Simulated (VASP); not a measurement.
Here is a VASP 6.6.1 calculation.

INCAR

```
PREC = Accurate
ENCUT = 400
EDIFF = 1E-8
ISMEAR = -1
SIGMA = 0.05
LREAL = F
LASPH = T
NELM = 120
ALGO = Normal
ISIF = 2
LWAVE = F
LCHARG = F
GGA = PS
LEFG = T
NBANDS = 86
GGA_COMPAT = F
```

The input KPOINTS:

```
Automatic mesh
0
Gamma
  5 5 7
```

Contents of POSCAR:

```
Ti5Si3
1.0
    7.4650000000      0.0000000000      0.0000000000
   -3.7325000000      6.4648796393      0.0000000000
    0.0000000000      0.0000000000      5.1620000000
Ti Si
10 6
Direct
    0.3333333333      0.6666666667      0.0000000000
    0.6666666667      0.3333333333      0.5000000000
    0.6666666667      0.3333333333      0.0000000000
    0.3333333333      0.6666666667      0.5000000000
    0.2300000000      0.0000000000      0.2500000000
    0.2300000000      0.2300000000      0.7500000000
    0.0000000000      0.2300000000      0.2500000000
    0.7700000000      0.0000000000      0.7500000000
    0.7700000000      0.7700000000      0.2500000000
    0.0000000000      0.7700000000      0.7500000000
    0.6000000000      0.0000000000      0.2500000000
    0.6000000000      0.6000000000      0.7500000000
    0.0000000000      0.6000000000      0.2500000000
    0.4000000000      0.0000000000      0.7500000000
    0.4000000000      0.4000000000      0.2500000000
    0.0000000000      0.4000000000      0.7500000000
```

Potentials or basis: VASP PAW PBE potentials, release 64 (Ti_sv, Si).

Command:

```console
$ cat potpaw_PBE.64/Ti_sv/POTCAR potpaw_PBE.64/Si/POTCAR > POTCAR
$ mpirun -np 1 vasp_std > vasp.out
```

**Question.** What does it give for the largest force?

**Answer.** 1.169 eV/Å.

**Question.** Estimate the band gap on the k mesh.

**Answer.** Zero (bands 72 and 73 overlap by 0.50 eV).

**Question.** Predict the pressure.

**Answer.** -6.0 GPa.

Electric field gradients, principal values (V/Å²):
| atom | least | middle | greatest (by size) |
| --- | --- | --- | --- |
| 1 Ti | 7.128 | 7.130 | -14.258 |
| 2 Ti | 7.128 | 7.130 | -14.258 |
| 3 Ti | 7.128 | 7.130 | -14.258 |
| 4 Ti | 7.128 | 7.130 | -14.258 |
| 5 Ti | 13.275 | 15.158 | -28.433 |
| 6 Ti | 13.275 | 15.161 | -28.436 |
| 7 Ti | 13.275 | 15.158 | -28.433 |
| 8 Ti | 13.275 | 15.158 | -28.433 |
| 9 Ti | 13.275 | 15.161 | -28.436 |
| 10 Ti | 13.275 | 15.158 | -28.433 |
| 11 Si | -0.295 | -37.377 | 37.672 |
| 12 Si | -0.296 | -37.377 | 37.672 |
| 13 Si | -0.295 | -37.377 | 37.672 |
| 14 Si | -0.295 | -37.377 | 37.672 |
| 15 Si | -0.296 | -37.377 | 37.672 |
| 16 Si | -0.295 | -37.377 | 37.672 |

Caveat: the cell stands under tension; without QUAD_EFG the Cq values of the log hold for a quadrupole moment of 1 mb, not for the nuclei; the PAW data sets were made with another functional, which shifts forces and pressure a little.

Cost: the VASP run behind this (16 atoms in its input) took 8.9 min on one MPI rank of Intel Xeon Platinum 8259CL (Skylake/Cascade Lake). The host was shared, so the time is rough.
